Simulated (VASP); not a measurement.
CsLiAcO3, 6 atoms in the cell. Symmetry: R3m, No. 160, trigonal system. The conventional cell has a = 6.483 Å, b = 6.483 Å, c = 9.578 Å, α = 90.00°, β = 90.00°, γ = 120.00°. Within 3.1 Å of Ac (site symmetry 3m) lie 6 O at 2.38 to 2.58 Å and 1 Li at 2.71 Å. Cs (site symmetry 3m) has 4 Li at 3.01 to 3.75 Å and 9 O at 3.25 to 3.30 Å and 4 Ac at 3.80 to 3.86 Å within 4.0 Å. Li (site symmetry 3m) has 3 O at 1.93 Å within 2.6 Å. Within 2.6 Å of O (site symmetry m) lie 1 Li at 1.93 Å and 2 Ac at 2.38 to 2.58 Å. 

| Property | Result |
| --- | --- |
| Program | VASP 6.6.1 |
| Task | relaxation of shape and atoms at fixed volume |
| Functional | PBE |
| Potentials or basis | VASP PAW PBE potentials, release 64 (Ac, Cs_sv, Li_sv, O) |
| Cutoff | 750 eV |
| k mesh | 6 × 6 × 6 |
| Occupations | gaussian, width 0.05 eV |
| Spin | no spin polarisation |
| Dipole correction | no |
| Further INCAR settings | ALGO = Normal; EDIFF = 1e-07; IBRION = 2; EDIFFG = -0.01; NSW = 60; ISIF = 4 |

Potentials or basis: VASP PAW PBE potentials, release 64 (Ac, Cs_sv, Li_sv, O).

Launch:

```bash
$ cat potpaw_PBE.64/Ac/POTCAR potpaw_PBE.64/Cs_sv/POTCAR potpaw_PBE.64/Li_sv/POTCAR potpaw_PBE.64/O/POTCAR > POTCAR
$ mpirun -np 1 vasp_std > vasp.out
```

Hardware: 1 thread of Intel Xeon 8259CL, on a shared host.

**Question.** Estimate the wall time of this run.

**Answer.** Wall time 10 min on 1 thread of Intel Xeon 8259CL, with other jobs on the host, peak memory 0.48 GiB. Counts: scf iterations 26, k points 32, ion steps 3.
